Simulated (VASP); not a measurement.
A run of VASP 6.6.1 is set up as follows.

The input INCAR:

```
SYSTEM = HfN
PREC     = Accurate       ! precision mode
ENCUT    = 600            ! plane-wave cutoff, eV
EDIFF    = 1E-6           ! SCF threshold, eV
ISMEAR   = 0              ! smearing method
SIGMA    = 0.1            ! smearing width, eV
LREAL    = .False.        ! projectors in reciprocal space
LASPH    = .True.         ! aspherical terms in the spheres
NELM     = 120            ! most SCF steps
ALGO     = Normal         ! electronic algorithm
ISIF     = 2              ! what is computed and relaxed
LWAVE    = .False.        ! write WAVECAR
LCHARG   = .True.         ! write CHGCAR
GGA      = PE             ! functional
LELF     = .True.         ! ELF
LVHAR    = .True.       
NBANDS   = 14             ! bands
GGA_COMPAT= .False.
```

File KPOINTS:

```
Automatic mesh
0
Gamma
  22 22 22
  0 0 0
```

Contents of POSCAR:

```
HfN
1.0
    0.0000000000      2.2560000000      2.2560000000
    2.2560000000      0.0000000000      2.2560000000
    2.2560000000      2.2560000000      0.0000000000
Hf N
1 1
Direct
    0.0000000000      0.0000000000      0.0000000000
    0.5000000000      0.5000000000      0.5000000000
```

Potentials or basis: VASP PAW PBE potentials, release 64 (Hf_pv, N).

The run is started by

```sh
$ cat potpaw_PBE.64/Hf_pv/POTCAR potpaw_PBE.64/N/POTCAR > POTCAR
$ mpirun -np 1 vasp_std > vasp.out
```

Problem. Estimate the band gap on the k mesh.

Solution. Zero (an odd number of electrons rules out a gap without spin polarisation).

Problem. Predict the pressure.

Solution. 4.0 GPa.

Caveat: the cell stands under pressure; spin-orbit coupling is left out, which moves the levels of the heavy elements; an odd number of electrons without spin polarisation forces a metal; a magnetic or distorted state may lie lower.

The PBE single point behind this (2 atoms in its input) took 4.6 min on one MPI rank of Intel Xeon 8481C. The host was shared with other jobs, which can slow a run.
